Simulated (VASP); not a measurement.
# ZnO in VASP: single point with PBE

Aim: the single point of ZnO with PBE.

Program: VASP 6.6.1. These are calculated values, not measurements. Logs are shortened: lines on timing, memory, paths and dates and some standing lists are left out, and cuts for length are marked.

**1. The cell of the first run**

The cell holds a disordered packing, 14 atoms: a = 6.000 Å, b = 5.642 Å, c = 5.771 Å, α = 92.61°, β = 104.69°, γ = 86.71°.

**2. Single point, PBE**

Input file INCAR:

```
SYSTEM = ZnO
ALGO     = Normal         ! electronic algorithm
EDIFF    = 1E-6           ! SCF threshold, eV
ENCUT    = 1000           ! plane-wave cutoff, eV
GGA      = PE             ! functional
GGA_COMPAT= .FALSE.      
ISIF     = 2              ! what is computed and relaxed
ISMEAR   = 0              ! smearing method
ISYM     = 0            
LASPH    = .TRUE.         ! aspherical terms in the spheres
LCHARG   = .TRUE.         ! write CHGCAR
LELF     = .TRUE.         ! ELF
LREAL    = .FALSE.        ! projectors in reciprocal space
LVHAR    = .TRUE.       
LWAVE    = .FALSE.        ! write WAVECAR
NBANDS   = 76             ! bands
NELM     = 120            ! most SCF steps
PREC     = Accurate       ! precision mode
SIGMA    = 0.1            ! smearing width, eV
```

Input file KPOINTS:

```
Automatic mesh
0
Gamma
  2 2 2
  0.5 0.5 0.5
```

Input file POSCAR:

```
ZnO
1.0
    5.9495658203      0.1639567124     -0.7587825882
    0.1552680400      5.6388157573     -0.1235830540
   -0.7432378558     -0.1170522022      5.7220770599
Zn O
7 7
Direct
    0.4500418474      1.0231116799      0.7285340648
    0.3516556148      0.5794856096      0.4651643473
    0.2175527458      0.5323325413      0.9035156371
   -0.0746176798      0.4831695075      0.5304348906
    0.5996179311      0.1490713582      0.2732948042
    0.7911161107      0.5904672944      1.0187729668
    0.1259581472      0.0735147014      0.1768545299
    0.7194562936      0.9037799916      0.5119227574
    0.6405334428      0.6797437660      0.3688051931
    0.4839991305      0.6862217702      0.8176158713
    0.1111955962      0.7223667817      0.1805722762
    0.8611439169      0.2902459079      0.1993162704
    0.3378649449      0.1908631755     -0.0140798109
    0.3592207478      0.2318227165      0.4619340334
```

Potentials or basis: VASP PAW PBE potentials, release 64 (Zn, O_h).

The run is started by

```console
$ cat potpaw_PBE.64/Zn/POTCAR potpaw_PBE.64/O_h/POTCAR > POTCAR
$ mpirun -np 1 vasp_std > vasp.out
```

OUTCAR:

```text
SYSTEM = ZnO
   EDIFF = 1E-6
   ENCUT = 1000
   GGA = PE
   ISIF = 2
   ISMEAR = 0
   ISYM = 0
   LASPH = .TRUE.
   LREAL = .FALSE.
   NELM = 120
   PREC = Accurate

 ion  position               nearest neighbor table
   1  0.450  0.023  0.729-  14 1.93  13 1.97  10 1.98   2 2.88
   2  0.352  0.579  0.465-  14 1.96  11 2.05  10 2.06   9 2.06   4 2.77   3 2.87   1 2.88
   3  0.218  0.532  0.904-  10 2.04  13 2.05  11 2.10   4 2.42   6 2.80   2 2.87
   4  0.925  0.483  0.530-   9 2.02  12 2.11   3 2.42   2 2.77   5 2.88   6 2.94
   5  0.600  0.149  0.273-  12 1.95   8 1.97  13 1.99  14 2.04   7 2.81   4 2.88
   6  0.791  0.590  0.019-  10 1.97  12 2.00  11 2.07   3 2.80   4 2.94
   7  0.126  0.074  0.177-  12 1.98  11 1.99  13 2.04  14 2.07   5 2.81
   8  0.719  0.904  0.512-   9 1.51   5 1.97
   9  0.641  0.680  0.369-   8 1.51   4 2.02   2 2.06
  10  0.484  0.686  0.818-   6 1.97   1 1.98   3 2.04   2 2.06
  11  0.111  0.722  0.181-   7 1.99   2 2.05   6 2.07   3 2.10
  12  0.861  0.290  0.199-   5 1.95   7 1.98   6 2.00   4 2.11
  13  0.338  0.191  0.986-   1 1.97   5 1.99   7 2.04   3 2.05
  14  0.359  0.232  0.462-   1 1.93   2 1.96   5 2.04   7 2.07

IMPORTANT INFORMATION: All symmetrisations will be switched off!
NOSYMM: (Re-)initialisation of all symmetry stuff for point group C_1.

----------------------------------------------------------------------------------------

                                     Primitive cell

  volume of cell :     188.5842

  direct lattice vectors                    reciprocal lattice vectors
     5.949565820  0.163956712 -0.758782588     0.171017887 -0.004224129  0.022127022
     0.155268040  5.638815757 -0.123583054    -0.004503854  0.177532990  0.003046655
    -0.743237856 -0.117052202  5.722077060     0.022580751  0.003274139  0.177761694

  length of vectors
     5.999997189  5.642306628  5.771331701     0.172495119  0.177616241  0.179220061

  position of ions in fractional coordinates (direct lattice)
     0.450041847  0.023111680  0.728534065
     0.351655615  0.579485610  0.465164347
     0.217552746  0.532332541  0.903515637
     0.925382320  0.483169508  0.530434891
     0.599617931  0.149071358  0.273294804
     0.791116111  0.590467294  0.018772967
     0.125958147  0.073514701  0.176854530
     0.719456294  0.903779992  0.511922757
     0.640533443  0.679743766  0.368805193
     0.483999131  0.686221770  0.817615871
     0.111195596  0.722366782  0.180572276
     0.861143917  0.290245908  0.199316270
     0.337864945  0.190863175  0.985920189
     0.359220748  0.231822716  0.461934033

  ion indices of the primitive-cell ions
   primitive index   ion index
                 1           1
                 2           2
                 3           3
                 4           4
                 5           5
                 6           6
                 7           7
                 8           8
                 9           9
                10          10
                11          11
                12          12
                13          13
                14          14

----------------------------------------------------------------------------------------

 KPOINTS: Automatic mesh

Automatic generation of k-mesh.
 Grid dimensions read from file:
 generate k-points for:    2    2    2

 Generating k-lattice:

  Cartesian coordinates                     Fractional coordinates (reciprocal lattice)
     0.085508943 -0.002112065  0.011063511     0.500000000 -0.000000000 -0.000000000
    -0.002251927  0.088766495  0.001523327    -0.000000000  0.500000000  0.000000000
     0.011290375  0.001637069  0.088880847     0.000000000  0.000000000  0.500000000

  Length of vectors
     0.086247559  0.088808121  0.089610031

  Shift w.r.t. Gamma in fractional coordinates (k-lattice)
     0.500000000  0.500000000  0.500000000

 Subroutine IBZKPT returns following result:
 ===========================================

 Found      4 irreducible k-points:

 Following reciprocal coordinates:
            Coordinates               Weight
  0.250000  0.250000  0.250000      2.000000
 -0.250000  0.250000  0.250000      2.000000
  0.250000 -0.250000  0.250000      2.000000
 -0.250000 -0.250000  0.250000      2.000000
   k-points           NKPTS =      4   k-points in BZ     NKDIM =      4   number of bands    NBANDS=     76
   number of dos      NEDOS =    301   number of ions     NIONS =     14
   total plane-waves  NPLWV = 230400
   dimension x,y,z NGX =    64 NGY =   60 NGZ =   60
   dimension x,y,z NGXF=   128 NGYF=  120 NGZF=  120
   ions per type =               7   7
   NGX,Y,Z   is equivalent  to a cutoff of  17.73, 17.68, 17.28 a.u.
   NGXF,Y,Z  is equivalent  to a cutoff of  35.47, 35.36, 34.57 a.u.
 SYSTEM =  ZnO
   PREC   = accura    normal or accurate (medium, high low for compatibility)
   ISTART =      0    job   : 0-new  1-cont  2-samecut
   ICHARG =      2    charge: 1-file 2-atom 10-const
   ISPIN  =      1    spin polarized calculation?
   LNONCOLLINEAR =      F non collinear calculations
   LSORBIT =      F    spin-orbit coupling
   LASPH  =      T    aspherical Exc in radial PAW
   ENCUT  = 1000.0 eV  73.50 Ry    8.57 a.u.  15.47 14.55 14.88*2*pi/ulx,y,z
   NELM   =    120;   NELMIN=  2; NELMDL= -5     # of ELM steps
   EDIFF  = 0.1E-05   stopping-criterion for ELM
   LREAL  =      F    real-space projection
   EDIFFG = 0.1E-04   stopping-criterion for IOM
   NSW    =      0    number of steps for IOM
   IBRION =     -1    ionic relax: 0-MD 1-quasi-New 2-CG
   NFREE  =      0    steps in history (QN), initial steepest desc. (CG)
   ISIF   =      2    stress and relaxation
   ISYM   =      0    0-nonsym 1-usesym 2-fastsym
   POTIM  = 0.5000    time-step for ionic-motion
   TEBEG  =    0.0;   TEEND  =   0.0 temperature during run
   PSTRESS=    0.0 pullay stress
   NELECT =     126.0000    total number of electrons
   NUPDOWN=      -1.0000    fix difference up-down
   EMIN   =  10.00;   EMAX   =-10.00  energy-range for DOS
   EFERMI =   0.00;   METHOD = LEGACY
   ISMEAR =     0;   SIGMA  =   0.10  broadening in eV -4-tet -1-fermi 0-gaus
   EFERMI_NEDOS =   21; number of points for ismear=-14 and -15
   IALGO  =     38    algorithm
   IMIX   =      4    mixing-type and parameters
     AMIX     =   0.40;   BMIX     =  1.00
     AMIX_MAG =   1.60;   BMIX_MAG =  1.00
  volume/ion in A,a.u.               =      13.47        90.90
  Fermi-wavevector in a.u.,A,eV,Ry     =   1.431188  2.704552 27.868786  2.048298
  Thomas-Fermi vector in A             =   2.550951
   LORBIT       =      0    0 simple, 1 ext, 2 COOP (PROOUT), +10 PAW based schemes
   GGA     = PE    functional components
   LHFCALC =     F    Hartree Fock is set to
   AEXX    =    0.0000 exact exchange contribution
   IVDW    =     0    specifies the selected vdW correction
   LEPSILON=     F    determine dielectric tensor
   LRPA    =     F    only Hartree local field effects (RPA)
 non-spin polarized calculation
 Gauss-broadening in eV      SIGMA  =   0.10
  energy-cutoff  :     1000.00
  volume of cell :      188.58
 maximum number of plane-waves:     13552
 NGX is ok and might be reduce to    64

 number of electron     126.0000010 magnetization

 Free energy of the ion-electron system (eV)
  ---------------------------------------------------
  ext. energy  EPLUGINS =         0.00000000
  ---------------------------------------------------
  free energy    TOTEN  =       -56.19850869 eV

  energy without entropy =      -56.19850869  energy(sigma->0) =      -56.19850869

 E-fermi :   1.8286     XC(G=0): -10.2177

 val. band max:        1.3165954544   @ k =   0.2500   0.2500   0.2500
 cond. band min:       3.2653609871   @ k =   0.2500   0.2500   0.2500
 fundamental gap:      1.9487655327
 Fermi energy:         1.8285829600

 k-point     1 :       0.2500    0.2500    0.2500
  band No.  band energies     occupation
      1     -19.6734      2.00000
      2     -16.7326      2.00000
      3     -16.5669      2.00000
      4     -16.4467      2.00000
      5     -16.2938      2.00000
      6     -16.0909      2.00000
[... 67 lines left out ...]
     74       8.3889      0.00000
     75       8.8971      0.00000

 k-point     2 :      -0.2500    0.2500    0.2500
  band No.  band energies     occupation
      1     -19.6733      2.00000
      2     -16.7806      2.00000
      3     -16.5299      2.00000
      4     -16.4136      2.00000
      5     -16.3075      2.00000
      6     -16.0961      2.00000
[... 67 lines left out ...]
     74       8.6097      0.00000
     75       8.8575      0.00000

 k-point     3 :       0.2500   -0.2500    0.2500
  band No.  band energies     occupation
      1     -19.6732      2.00000
      2     -16.7333      2.00000
      3     -16.6026      2.00000
      4     -16.3893      2.00000
      5     -16.3059      2.00000
      6     -16.0990      2.00000
[... 67 lines left out ...]
     74       8.5949      0.00000
     75       8.9877      0.00000

 k-point     4 :      -0.2500   -0.2500    0.2500
  band No.  band energies     occupation
      1     -19.6738      2.00000
      2     -16.7701      2.00000
      3     -16.5327      2.00000
      4     -16.4289      2.00000
      5     -16.2959      2.00000
      6     -16.0999      2.00000
[... 67 lines left out ...]
     74       8.5215      0.00000
     75       9.0548      0.00000
 [bands above 75 left out]

------------------------ aborting loop because EDIFF is reached ----------------------------------------

  FORCE on cell =-STRESS in cart. coord.  units (eV):
  Direction    XX          YY          ZZ          XY          YZ          ZX
  --------------------------------------------------------------------------------------
  -------------------------------------------------------------------------------------
  Total        0.9124230      0.9944704      0.9224756     -0.0522008     -0.2020211      0.0512483
  in kB        7.7517810      8.4488405      7.8371859     -0.4434881     -1.7163345      0.4353964
  external PRESSURE =       8.0126025 kB  Pullay stress =       0.0000000 kB

 VOLUME and BASIS-vectors are now :
 -----------------------------------------------------------------------------
  energy-cutoff  :     1000.00
  volume of cell :      188.58
      direct lattice vectors                 reciprocal lattice vectors
     5.949565820  0.163956712 -0.758782588     0.171017887 -0.004224129  0.022127022
     0.155268040  5.638815757 -0.123583054    -0.004503854  0.177532990  0.003046655
    -0.743237856 -0.117052202  5.722077060     0.022580751  0.003274139  0.177761694

 POSITION                                       TOTAL-FORCE (eV/Angst)
 -----------------------------------------------------------------------------------
      2.13967      0.11883      3.82439         0.034136     -0.020828      0.028322
      1.83645      3.27082      2.32326        -0.032548      0.028513      0.008993
      0.70547      2.93164      4.93912        -0.038297     -0.012679      0.003753
      5.18640      2.81414      2.27331         0.057299     -0.018057      0.037389
      3.38749      0.90691      1.09041        -0.004074     -0.027547     -0.029098
      4.78453      3.45705     -0.56584         0.009973      0.022464     -0.036983
      0.62937      0.41449      0.90732        -0.002932      0.004813     -0.014931
      4.04030      5.15429      2.27166         0.024064     -0.040117      0.039366
      3.64233      3.89480      1.54030        -0.017739      0.055301     -0.061140
      2.37845      3.85313      4.22641         0.017171     -0.007699      0.027844
      0.63952      4.07039      0.85960        -0.010994      0.003279      0.000641
      5.02036      1.75450      0.45121        -0.002070     -0.004301      0.004586
      1.30701      1.01623      5.36156        -0.023600      0.031153     -0.016456
      1.82988      1.31203      2.34200        -0.010389     -0.014296      0.007714
 -----------------------------------------------------------------------------------
    total drift:                               -0.000447     -0.000083     -0.000449

  FREE ENERGIE OF THE ION-ELECTRON SYSTEM (eV)
  ---------------------------------------------------
  free  energy   TOTEN  =       -56.1985086878 eV

  energy  without entropy=      -56.1985086878  energy(sigma->0) =      -56.19850869
```

Wall time 6.3 min (1 thread of AMD EPYC 7R43 (Zen 3), shared host); peak memory 0.49 GiB.

What came out:

```
Free energy            : -56.1985 eV
Pressure               : 0.8 GPa
Largest force          : 0.084 eV/Å
Band gap on the k mesh : 1.95 eV
```

Forces on the atoms (eV/Å):
```
Zn   0.034 -0.021  0.028
Zn  -0.033  0.029  0.009
Zn  -0.038 -0.013  0.004
Zn   0.057 -0.018  0.037
Zn  -0.004 -0.028 -0.029
Zn   0.010  0.022 -0.037
Zn  -0.003  0.005 -0.015
O    0.024 -0.040  0.039
O   -0.018  0.055 -0.061
O    0.017 -0.008  0.028
O   -0.011  0.003  0.001
O   -0.002 -0.004  0.005
O   -0.024  0.031 -0.016
O   -0.010 -0.014  0.008
```

Levels at points of the mesh, in eV from the valence-band top:
```csv
k point,band 59,band 60,band 61,band 62,band 63,band 64,band 65,band 66,band 67,band 68
"(0.25, 0.25, 0.25)",-1.54,-1.34,-0.73,-0.43,0.00,1.95,2.52,3.74,4.38,4.81
```

Caveat: the k points lie up to 0.56 Å⁻¹ apart; the atoms stand as in a frame of molecular dynamics.
